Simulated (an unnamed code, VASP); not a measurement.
This is a calculation of Ga for VASP 6.6.1.

INCAR

```
PREC     = Accurate       # precision mode
ENCUT    = 520            # plane-wave cutoff, eV
EDIFF    = 1E-7           # SCF threshold, eV
ISMEAR   = -1             # smearing method
SIGMA    = 0.05           # smearing width, eV
LREAL    = F              # projectors in reciprocal space
LASPH    = T              # aspherical terms in the spheres
NELM     = 80             # most SCF steps
ALGO     = Fast           # electronic algorithm
ISIF     = 2              # what is computed and relaxed
LWAVE    = F              # write WAVECAR
LCHARG   = F              # write CHGCAR
GGA      = PE             # functional
NBANDS   = 20             # bands
```

KPOINTS

```
regular mesh
0
Gamma
  10 10 8
```

The input POSCAR:

```
Ga
1.0
    1.4500000000     -4.0650000000      0.0000000000
    1.4500000000      4.0650000000      0.0000000000
    0.0000000000      0.0000000000      3.1700000000
Ga
2
Direct
    0.1426510000      0.8836200000      0.7521610000
    0.8630400000      0.1461870000      0.2619770000
```

Potentials or basis: VASP PAW PBE potentials, release 64 (Ga_d).

Launch:

```console
$ cat potpaw_PBE.64/Ga_d/POTCAR > POTCAR
$ mpirun -np 1 vasp_std > vasp.out
```

Q: Set up the same calculation for the unnamed code. Potentials there: all-electron LAPW, scalar-relativistic.

A: As run (the cutoff follows the program's own potentials):

Contents of input.yaml:

```yaml
crystal:
  lattice:
    - [1.45, -4.065, 0.0]
    - [1.45, 4.065, 0.0]
    - [0.0, 0.0, 3.17]
  atoms:
    - { symbol: Ga, position: [0.142651, 0.88362, 0.752161] }
    - { symbol: Ga, position: [0.86304, 0.146187, 0.261977] }
kpoints:
  mp_grid: { grid: [10, 10, 8] }
scf:
  occupations: { method: fermi_dirac, width: 0.05 }
hamiltonian:
  xc: pbe
  pseudopotentials: { kind: all_electron, lapw: { basis_error: 0.001 } }
output:
  forces: true
  stress: true
  eigenvalues: true
  populations: true
```

Potentials or basis: all-electron LAPW, scalar-relativistic.

Launch:

```sh
$ dft run input.yaml --threads 1 --pin off --max-ram 3072MiB --backend cpu --events-out ev --progress --plain --runs-dir out
```

Both were run:

|  | VASP | unnamed code | unnamed code less VASP |
| --- | --- | --- | --- |
| gap on the k mesh at the Fermi level (eV) | none | none | - |
| pressure (GPa) | 1.6 | 1.5 | -0.09 |
| traceless stress, the component that is largest in VASP (GPa) | -1.26 | -1.24 | +0.010 |
| rms of the force components (eV/Å) | 0.034 | 0.034 | -0.0006 |

Atom by atom the forces differ by 0.001 eV/Å (rms over components). A gap of «none» marks a metal or a gap that the smearing closes. The unnamed code ran all-electron here, and VASP with PAW potentials.

How long it took:

|  | VASP | unnamed code |
| --- | --- | --- |
| wall time | not given | 140 s |
| run on | 1 core | 1 thread |
| processor | Intel Xeon Platinum 8488C (Sapphire Rapids) | Arm Neoverse N1 |
| launch command | `mpirun -np 1 vasp_std > vasp.out` | `dft run input.yaml --threads 1 --pin off --max-ram 3072MiB --backend cpu --events-out ev --progress --plain --runs-dir out` |

Each run was timed once on a host shared with other jobs, which can slow it. A time includes anything else that the run computed. The unnamed code was a development build. These times show the scale of the cost.
